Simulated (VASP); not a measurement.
# Si (Cmcm) in VASP: a series of runs, part 3 of 3

VASP 6.6.1.

## (4) Single point, PBE (engineering shear strain xy +0.0000, strain +e along x and -e along y +0.0350)

Input file INCAR:

```
  PREC = Accurate
  ENCUT = 520
  EDIFF = 1E-6
  ISMEAR = 0
  SIGMA = 0.05
  LREAL = False
  LASPH = True
  NELM = 100
  ALGO = Normal
  ISIF = 2
  LWAVE = False
  LCHARG = False
  GGA = PE
  NBANDS = 16
```

Input file KPOINTS:

```
regular mesh
0
Gamma
  12 12 6
```

Input file POSCAR:

```
Si
1.0
    3.9858700817      0.0000000000      0.0000000000
   -1.9929350409      3.2184052955      0.0000000000
    0.0000000000      0.0000000000      6.3646810974
Si
4
Direct
    0.3333333333      0.6666666667      0.0629320729
    0.6666666667      0.3333333333      0.5629320729
    0.3333333333      0.6666666667      0.4370679271
    0.6666666667      0.3333333333      0.9370679271
```

Potentials or basis: VASP PAW PBE potentials, release 64 (Si).

Launch:

```bash
> cat potpaw_PBE.64/Si/POTCAR > POTCAR
> mpirun -np 1 vasp_std > vasp.out
```

OUTCAR:

```text
PREC = Accurate
   ENCUT = 520
   EDIFF = 1E-6
   ISMEAR = 0
   LREAL = False
   LASPH = True
   NELM = 100
   ISIF = 2
   GGA = PE

 ion  position               nearest neighbor table
   1  0.333  0.667  0.063-   4 2.29   3 2.38   4 2.40   4 2.40
   2  0.667  0.333  0.563-   3 2.29   4 2.38   3 2.40   3 2.40
   3  0.333  0.667  0.437-   2 2.29   1 2.38   2 2.40   2 2.40
   4  0.667  0.333  0.937-   1 2.29   2 2.38   1 2.40   1 2.40

  Warning from LATTYP: Monoclinic adjustment (A1->A3, A2->A1, A3->A2)!
  LATTYP: Found a base centered orthorhombic cell.
 ALAT       =     3.9858700817
 B/A-ratio  =     1.6149072747
 C/A-ratio  =     1.5968109765

  Lattice vectors:

 A1 = (   1.9929350409,  -3.2184052955,   0.0000000000)
 A2 = (   1.9929350408,   3.2184052955,   0.0000000000)
 A3 = (   0.0000000000,   0.0000000000,   6.3646810974)

Analysis of symmetry for initial positions (statically):
=====================================================================
 Subroutine PRICEL returns:
 Original cell was already a primitive cell.

 Routine SETGRP: Setting up the symmetry group for a
 base centered orthorhombic supercell.

 Subroutine GETGRP returns: Found  8 space group operations
 (whereof  4 operations were pure point group operations)
 out of a pool of  8 trial point group operations.

The static configuration has the point symmetry C_2h.
 The point group associated with its full space group is D_2h.

Analysis of symmetry for dynamics (positions and initial velocities):
=====================================================================
 Subroutine PRICEL returns:
 Original cell was already a primitive cell.

 Routine SETGRP: Setting up the symmetry group for a
 base centered orthorhombic supercell.

 Subroutine GETGRP returns: Found  8 space group operations
 (whereof  4 operations were pure point group operations)
 out of a pool of  8 trial point group operations.

The dynamic configuration has the point symmetry C_2h.
 The point group associated with its full space group is D_2h.

 Subroutine INISYM returns: Found  8 space group operations
 (whereof  4 operations are pure point group operations),
 and found     1 'primitive' translations

----------------------------------------------------------------------------------------

                                     Primitive cell

  volume of cell :      81.6471

  direct lattice vectors                    reciprocal lattice vectors
     3.985870082  0.000000000  0.000000000     0.250886251  0.155356443  0.000000000
    -1.992935041  3.218405296  0.000000000     0.000000000  0.310712887  0.000000000
     0.000000000  0.000000000  6.364681097     0.000000000  0.000000000  0.157117063

  length of vectors
     3.985870082  3.785488439  6.364681097     0.295092418  0.310712887  0.157117063

  position of ions in fractional coordinates (direct lattice)
     0.333333333  0.666666667  0.062932073
     0.666666667  0.333333333  0.562932073
     0.333333333  0.666666667  0.437067927
     0.666666667  0.333333333  0.937067927

  ion indices of the primitive-cell ions
   primitive index   ion index
                 1           1
                 2           2
                 3           3
                 4           4

----------------------------------------------------------------------------------------

 KPOINTS: regular mesh
[... 29 lines left out ...]
  0.333333  0.000000  0.000000      4.000000
  0.416667 -0.000000  0.000000      4.000000
[... 16 lines left out ...]
  0.333333  0.166667  0.000000      4.000000
  0.416667  0.166667  0.000000      4.000000
 [... further k-points ...]
   k-points           NKPTS =    172   k-points in BZ     NKDIM =    172   number of bands    NBANDS=     16
   number of dos      NEDOS =    301   number of ions     NIONS =      4
   total plane-waves  NPLWV =  40320
   dimension x,y,z NGX =    30 NGY =   28 NGZ =   48
   dimension x,y,z NGXF=    60 NGYF=   56 NGZF=   96
   ions per type =               4
   NGX,Y,Z   is equivalent  to a cutoff of  12.51, 12.30, 12.54 a.u.
   NGXF,Y,Z  is equivalent  to a cutoff of  25.03, 24.59, 25.08 a.u.
 SYSTEM =  unknown system
   PREC   = accura    normal or accurate (medium, high low for compatibility)
   ISTART =      0    job   : 0-new  1-cont  2-samecut
   ICHARG =      2    charge: 1-file 2-atom 10-const
   ISPIN  =      1    spin polarized calculation?
   LNONCOLLINEAR =      F non collinear calculations
   LSORBIT =      F    spin-orbit coupling
   LASPH  =      T    aspherical Exc in radial PAW
   ENCUT  =  520.0 eV  38.22 Ry    6.18 a.u.   7.41  7.04 11.83*2*pi/ulx,y,z
   NELM   =    100;   NELMIN=  2; NELMDL= -5     # of ELM steps
   EDIFF  = 0.1E-05   stopping-criterion for ELM
   LREAL  =      F    real-space projection
   EDIFFG = 0.1E-04   stopping-criterion for IOM
   NSW    =      0    number of steps for IOM
   IBRION =     -1    ionic relax: 0-MD 1-quasi-New 2-CG
   NFREE  =      0    steps in history (QN), initial steepest desc. (CG)
   ISIF   =      2    stress and relaxation
   ISYM   =      2    0-nonsym 1-usesym 2-fastsym
   POTIM  = 0.5000    time-step for ionic-motion
   TEBEG  =    0.0;   TEEND  =   0.0 temperature during run
   PSTRESS=    0.0 pullay stress
   NELECT =      16.0000    total number of electrons
   NUPDOWN=      -1.0000    fix difference up-down
   EMIN   =  10.00;   EMAX   =-10.00  energy-range for DOS
   EFERMI =   0.00;   METHOD = LEGACY
   ISMEAR =     0;   SIGMA  =   0.05  broadening in eV -4-tet -1-fermi 0-gaus
   EFERMI_NEDOS =   21; number of points for ismear=-14 and -15
   IALGO  =     38    algorithm
   IMIX   =      4    mixing-type and parameters
     AMIX     =   0.40;   BMIX     =  1.00
     AMIX_MAG =   1.60;   BMIX_MAG =  1.00
  volume/ion in A,a.u.               =      20.41       137.75
  Fermi-wavevector in a.u.,A,eV,Ry     =   0.950900  1.796940 12.302524  0.904210
  Thomas-Fermi vector in A             =   2.079319
   LORBIT       =      0    0 simple, 1 ext, 2 COOP (PROOUT), +10 PAW based schemes
   GGA     = PE    functional components
   LHFCALC =     F    Hartree Fock is set to
   AEXX    =    0.0000 exact exchange contribution
   IVDW    =     0    specifies the selected vdW correction
   LEPSILON=     F    determine dielectric tensor
   LRPA    =     F    only Hartree local field effects (RPA)
 non-spin polarized calculation
 Gauss-broadening in eV      SIGMA  =   0.05
  energy-cutoff  :      520.00
  volume of cell :       81.65
 maximum number of plane-waves:      2222
 NGX is ok and might be reduce to    30

 number of electron      16.0000000 magnetization

 Free energy of the ion-electron system (eV)
  ---------------------------------------------------
  ext. energy  EPLUGINS =         0.00000000
  ---------------------------------------------------
  free energy    TOTEN  =       -21.54762226 eV

  energy without entropy =      -21.54756606  energy(sigma->0) =      -21.54759416

 E-fermi :   5.9283     XC(G=0):  -9.3307

 val. band max:        5.8970004217   @ k =   0.0000   0.5000   0.0000
 cond. band min:       5.9798323493   @ k =   0.0000   0.0000   0.0000
 fundamental gap:      0.0828319276
 Fermi energy:         5.9282879907

 k-point     1 :       0.0000    0.0000    0.0000
  band No.  band energies     occupation
      1      -6.2147      2.00000
      2      -3.9730      2.00000
      3      -1.2630      2.00000
      4       4.2694      2.00000
      5       4.4945      2.00000
      6       5.5471      2.00000
[... 433 lines left out ...]
      3      -1.6303      2.00000
      4       0.0270      2.00000
      5       1.2607      2.00000
      6       2.0728      2.00000
[... 8 lines left out ...]
     15      12.1783      0.00000
     16      12.6880      0.00000

 [... further k-points ...]

------------------------ aborting loop because EDIFF is reached ----------------------------------------

  FORCE on cell =-STRESS in cart. coord.  units (eV):
  Direction    XX          YY          ZZ          XY          YZ          ZX
  --------------------------------------------------------------------------------------
  -------------------------------------------------------------------------------------
  Total       -2.8234607      3.3282509      0.0036865     -0.0000000      0.0000000      0.0000000
  in kB      -55.4053636     65.3109687      0.0723413     -0.0000000      0.0000000      0.0000000
  external PRESSURE =       3.3259821 kB  Pullay stress =       0.0000000 kB

 VOLUME and BASIS-vectors are now :
 -----------------------------------------------------------------------------
  energy-cutoff  :      520.00
  volume of cell :       81.65
      direct lattice vectors                 reciprocal lattice vectors
     3.985870082  0.000000000  0.000000000     0.250886251  0.155356443  0.000000000
    -1.992935041  3.218405296  0.000000000     0.000000000  0.310712887  0.000000000
     0.000000000  0.000000000  6.364681097     0.000000000  0.000000000  0.157117063

 POSITION                                       TOTAL-FORCE (eV/Angst)
 -----------------------------------------------------------------------------------
     -0.00000      2.14560      0.40054         0.000000     -0.606102      0.043933
      1.99294      1.07280      3.58288        -0.000000      0.606102      0.043933
     -0.00000      2.14560      2.78180         0.000000     -0.606102     -0.043933
      1.99294      1.07280      5.96414        -0.000000      0.606102     -0.043933
 -----------------------------------------------------------------------------------
    total drift:                               -0.000000      0.000000     -0.000000

  FREE ENERGIE OF THE ION-ELECTRON SYSTEM (eV)
  ---------------------------------------------------
  free  energy   TOTEN  =       -21.5476222591 eV

  energy  without entropy=      -21.5475660625  energy(sigma->0) =      -21.54759416
```

OSZICAR:

```text
N       E                     dE             d eps       ncg     rms          rms(c)
DAV:   1     0.263227799342E+02    0.26323E+02   -0.59223E+03  5504   0.817E+02
DAV:   2    -0.200320006761E+02   -0.46355E+02   -0.41843E+02  7544   0.120E+02
DAV:   3    -0.218882922875E+02   -0.18563E+01   -0.18396E+01  7320   0.224E+01
DAV:   4    -0.219098087183E+02   -0.21516E-01   -0.21509E-01  6920   0.313E+00
DAV:   5    -0.219101889861E+02   -0.38027E-03   -0.38024E-03  7536   0.393E-01    0.676E+00
DAV:   6    -0.216574134299E+02    0.25278E+00   -0.10906E-01  6704   0.162E+00    0.410E+00
DAV:   7    -0.215451165921E+02    0.11230E+00   -0.22713E-01  6848   0.238E+00    0.275E-01
DAV:   8    -0.215469804428E+02   -0.18639E-02   -0.19365E-02  6552   0.781E-01    0.165E-01
DAV:   9    -0.215474401003E+02   -0.45966E-03   -0.90597E-04  7624   0.178E-01    0.992E-02
DAV:  10    -0.215475918052E+02   -0.15170E-03   -0.28449E-04  6416   0.855E-02    0.326E-02
DAV:  11    -0.215476178818E+02   -0.26077E-04   -0.45078E-05  7376   0.365E-02    0.220E-02
DAV:  12    -0.215476214905E+02   -0.36087E-05   -0.46912E-06  6632   0.124E-02    0.629E-03
DAV:  13    -0.215476222591E+02   -0.76860E-06   -0.18230E-06  6552   0.690E-03
   1 F= -.21547622E+02 E0= -.21547594E+02  d E =-.561966E-04
```

stdout:

```text
POSCAR found type information on POSCAR Si
 POSCAR found :  1 types and       4 ions
 scaLAPACK will be used
 LDA part: xc-table for (Slater+PW92), standard interpolation
 POSCAR, INCAR and KPOINTS ok, starting setup
 FFT: planning ... GRIDC
 FFT: planning ... GRID_SOFT
 FFT: planning ... GRID
 WAVECAR not read
 entering main loop
```

Wall time 83 s (1 thread of Intel Xeon 6975P-C (Granite Rapids), shared host); peak memory 0.29 GiB.

What came out:

```yaml
Free_energy: -21.5476 eV
Pressure: 0.3 GPa
Largest_force: 0.608 eV/Å
Band_gap_on_the_k_mesh: zero (bands 8 and 9 overlap by 0.08 eV)
```

Forces on the atoms (eV/Å):
```
Si   0.000 -0.606  0.044
Si   0.000  0.606  0.044
Si   0.000 -0.606 -0.044
Si   0.000  0.606 -0.044
```

Stress tensor (GPa, compression positive):
```
-5.54  0.00  0.00
 0.00  6.53  0.00
 0.00  0.00  0.01
```

Levels at points of the mesh, in eV from the Fermi level:
| k point | band 5 | band 6 | band 7 | band 8 | band 9 | band 10 | band 11 | band 12 |
| --- | --- | --- | --- | --- | --- | --- | --- | --- |
| (0.00, 0.00, 0.00) | -1.43 | -0.38 | -0.13 | 0.05 | 0.77 | 1.64 | 2.25 | 2.53 |
| (0.50, 0.00, 0.00) | -4.70 | -3.06 | -2.74 | -1.26 | 0.65 | 2.57 | 2.99 | 3.27 |
| (0.00, 0.50, 0.00) | -4.52 | -3.45 | -3.00 | -1.83 | -0.03 | 1.73 | 2.71 | 2.88 |
| (0.00, 0.00, 0.50) | -1.07 | -1.07 | -0.84 | -0.84 | 1.57 | 1.57 | 2.58 | 2.58 |
| (0.50, 0.00, 0.50) | -2.54 | -2.54 | -2.18 | -2.18 | 1.05 | 1.05 | 1.68 | 1.68 |
| (0.00, 0.50, 0.50) | -2.82 | -2.82 | -2.40 | -2.40 | 0.47 | 0.47 | 1.67 | 1.67 |

Caveat: the cell differs from its parent crystal (engineering shear strain xy +0.0000, strain +e along x and -e along y +0.0350); the stress differs along the axes, from -6 to 7 GPa; semilocal functionals underestimate gaps, and a narrow one can read as zero.

## (5) Single point, PBE (engineering shear strain xy +0.0000, strain +e along x and -e along y -0.0350)

Input file INCAR:

```
PREC = Accurate
ENCUT = 520
EDIFF = 1E-6
ISMEAR = 0
SIGMA = 0.05
LREAL = False
LASPH = True
NELM = 80
ALGO = Normal
ISIF = 2
LWAVE = False
LCHARG = False
GGA = PE
NBANDS = 16
```

KPOINTS is that of step 4.

Changes to POSCAR since step 4:

```diff
@@ -2,4 +2,4 @@
 1.0
-    3.9858700817      0.0000000000      0.0000000000
-   -1.9929350409      3.2184052955      0.0000000000
+    3.7162943274      0.0000000000      0.0000000000
+   -1.8581471637      3.4518647470      0.0000000000
     0.0000000000      0.0000000000      6.3646810974
```

Launch:

```bash
> cat potpaw_PBE.64/Si/POTCAR > POTCAR
> mpirun -np 1 vasp_std > vasp.out
```

It took 80 s on 1 thread of Intel Xeon 6975P-C (Granite Rapids), shared host; peak memory 0.29 GiB.

It converged, with:

```yaml
Free_energy: -21.5498 eV
Pressure: 0.3 GPa
Largest_force: 0.468 eV/Å
Band_gap_on_the_k_mesh: 0.07 eV (least direct gap 0.53 eV)
```

Forces on the atoms (eV/Å):
```
Si   0.000  0.467  0.036
Si   0.000 -0.467  0.036
Si   0.000  0.467 -0.036
Si   0.000 -0.467 -0.036
```

Stress tensor (GPa, compression positive):
```
 6.34  0.00  0.00
 0.00 -5.39  0.00
 0.00  0.00  0.00
```

Levels at points of the mesh, in eV from the valence-band top:
```tsv
k point	band 6	band 7	band 8	band 9	band 10	band 11
(0.00, 0.00, 0.00)	-0.50	-0.31	0.00	0.53	1.83	2.12
(0.50, 0.00, 0.00)	-3.42	-3.03	-1.76	0.07	1.89	2.77
(0.00, 0.50, 0.00)	-3.09	-2.73	-1.17	0.77	2.74	2.91
(0.00, 0.00, 0.50)	-1.24	-0.89	-0.89	1.36	1.36	2.71
(0.50, 0.00, 0.50)	-2.77	-2.50	-2.50	0.57	0.57	1.53
(0.00, 0.50, 0.50)	-2.68	-2.11	-2.11	1.05	1.05	1.66
```

Caveat: the cell differs from its parent crystal (engineering shear strain xy +0.0000, strain +e along x and -e along y -0.0350); the stress differs along the axes, from -5 to 6 GPa. A k mesh can miss the band edges.

## (6) The runs side by side

```tsv
cell	gap on the mesh (eV)	pressure (GPa)	largest force (eV/Å)
a = 3.649, b = 3.956, c = 6.365 Å, angles 90.0, 90.0, 117.5°, 4 atoms	none	0.8	0.68
a = 4.053, b = 3.754, c = 6.365 Å, angles 90.0, 90.0, 122.7°, 4 atoms	none	0.8	0.99
a = 3.986, b = 3.785, c = 6.365 Å, angles 90.0, 90.0, 121.8°, 4 atoms	none	0.3	0.61
a = 3.716, b = 3.920, c = 6.365 Å, angles 90.0, 90.0, 118.3°, 4 atoms	0.07	0.3	0.47
```

Alike in all rows: task single point; level PBE; potentials or basis VASP PAW PBE potentials, release 64 (Si); no spin polarisation; k mesh 12 × 12 × 6; cutoff (eV) 520; smearing gaussian 0.05 eV.

Caveats: semilocal functionals underestimate gaps, and a narrow one can read as zero (at least some runs); the stress differs along the axes, from -8 to 10 GPa (at least some runs); the stress differs along the axes, from -6 to 7 GPa (at least some runs); the stress differs along the axes, from -5 to 6 GPa (at least some runs).

Total energies depend on the potentials used, so only differences within one code and one set of settings carry meaning.

The gap in the log of VASP goes by the Fermi energy; the results here count the filled bands.